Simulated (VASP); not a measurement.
Crystal: Be3ZnSe.

```
CELL_PARAMETERS angstrom
3.81627 0.00000 0.00000
0.00000 3.81627 0.00000
0.00000 0.00000 3.81627
ATOMIC_POSITIONS crystal
Be 0.00000 0.50000 0.50000
Be 0.50000 0.00000 0.50000
Be 0.50000 0.50000 0.00000
Zn 0.50000 0.50000 0.50000
Se 0.00000 0.00000 0.00000
```

The cell was generated, and may not be a known phase.

- Program: VASP 6.6.1
- Task: relaxation of cell and atoms
- Functional: PBE
- Potentials or basis: VASP PAW PBE potentials, release 64 (Be, Zn, Se)
- Cutoff: 600 eV
- k mesh: 4 × 4 × 4
- Occupations: gaussian, width 0.2 eV
- Spin: no spin polarisation

At the start: pressure 37.1 GPa; volume 11.12 Å³/atom.

Question: Where does the relaxation end?

Answer: Over 3 steps the energy falls by 367.9 meV/atom and the volume is 15.15 Å³/atom (+36.3 %); space group Pm-3m (No. 221, to 0.1 Å) before and after.

Step by step:
```csv
step,energy change (eV),largest force (eV/Å),pressure (GPa),volume (Å³)
1,0.0000,0.0000,37.07,55.58
2,-1.8200,0.0000,-2.20,78.94
3,-1.8397,0.0000,0.32,75.73
```

Final structure:
```cif
data_structure
_symmetry_space_group_name_H-M 'P 1'
_symmetry_Int_Tables_number 1
_cell_length_a 4.2308
_cell_length_b 4.2308
_cell_length_c 4.2308
_cell_angle_alpha 90.000
_cell_angle_beta 90.000
_cell_angle_gamma 90.000
_cell_volume 75.73
loop_
_atom_site_label
_atom_site_type_symbol
_atom_site_fract_x
_atom_site_fract_y
_atom_site_fract_z
_atom_site_occupancy
Be1 Be 0.00000 0.50000 0.50000 1
Be2 Be 0.50000 0.00000 0.50000 1
Be3 Be 0.50000 0.50000 0.00000 1
Zn1 Zn 0.50000 0.50000 0.50000 1
Se1 Se 0.00000 0.00000 0.00000 1
```

Caveat: the k points lie up to 0.37 Å⁻¹ apart in the final cell, too coarse for converged energies and pressures of a metal; the volume moved by over 15 % at a fixed basis, so the end points are rough.

The PBE cell relaxation behind this (5 atoms in its input) took 34 s on one MPI rank of Intel Xeon 8481C. Command: `mpirun -np 1 vasp_std > vasp.out`. The host was shared, so the time is rough.
